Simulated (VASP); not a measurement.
A run of VASP 6.6.1:

INCAR

```
SYSTEM = Au
PREC     = Accurate       ! precision mode
ENCUT    = 520            ! plane-wave cutoff, eV
EDIFF    = 1E-6           ! SCF threshold, eV
ISMEAR   = -1             ! smearing method
SIGMA    = 0.03           ! smearing width, eV
LREAL    = .FALSE.        ! projectors in reciprocal space
LASPH    = .TRUE.         ! aspherical terms in the spheres
NELM     = 80             ! most SCF steps
ALGO     = Normal         ! electronic algorithm
ISIF     = 2              ! what is computed and relaxed
LWAVE    = .FALSE.        ! write WAVECAR
LCHARG   = .FALSE.        ! write CHGCAR
GGA      = PE             ! functional
NBANDS   = 12             ! bands
```

Contents of KPOINTS:

```
regular mesh
0
G
  14 14 14
  0 0 0
```

The input POSCAR:

```
Au
1.0
    0.0000000000      2.0645970430      2.0645970430
    2.0645970430      0.0000000000      2.0645970430
    2.0645970430      2.0645970430      0.0000000000
Au
1
Direct
    0.0000000000      0.0000000000      0.0000000000
```

Potentials or basis: VASP PAW PBE potentials, release 64 (Au).

Launch:

```sh
$ cat potpaw_PBE.64/Au/POTCAR > POTCAR
$ mpirun -np 1 vasp_std > vasp.out
```

Hardware: 1 thread of AMD EPYC 7R13, on a shared host.

Q: Estimate the wall time of this run.

A: It took 43 s on 1 thread of AMD EPYC 7R13, on a shared host, peak memory 0.12 GiB. Counts: scf iterations 11, k points 104.
